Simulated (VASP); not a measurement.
Input of a VASP 6.6.1 run:

Contents of INCAR:

```
SYSTEM = Sb
PREC = Accurate ; ENCUT = 400
EDIFF = 1E-6 ; ISMEAR = 0
SIGMA = 0.01 ; LREAL = .FALSE.
LASPH = .TRUE. ; NELM = 120
ALGO = Normal ; ISIF = 2
LWAVE = .FALSE. ; LCHARG = .FALSE.
LDIPOL = .TRUE. ; IDIPOL = 3
DIPOL = 0.5 0.5 0.345 ; GGA = PE
NBANDS = 12 ; GGA_COMPAT = .FALSE.
NELMDL = -8
```

Contents of KPOINTS:

```
regular mesh
0
G
  6 6 1
  0 0 0
```

The input POSCAR:

```
Sb
1.0
    4.1051829493      0.0000000000      0.0000000000
   -2.0525914747      3.5551927213      0.0000000000
    0.0000000000      0.0000000000     26.8552477996
Sb
2
Direct
    0.3333333333      0.6666666667      0.3149797942
    0.6666666667      0.3333333333      0.3749272228
```

Potentials or basis: VASP PAW PBE potentials, release 64 (Sb).

Run with:

```bash
$ cat potpaw_PBE.64/Sb/POTCAR > POTCAR
$ mpirun -np 1 vasp_std > vasp.out
```

(1) What does it give for the largest force?

(2) Estimate the band gap on the k mesh.

## Answers

(1) 0.348 eV/Å.

(2) 1.36 eV (least direct gap 1.60 eV).

Caveat: spin-orbit coupling is left out, which moves the levels of the heavy elements.

Cost: the PBE single point behind this (2 atoms in its input) took 45 s (wall time) on one MPI rank of Intel Xeon 8481C. The host was shared, so the time is rough.
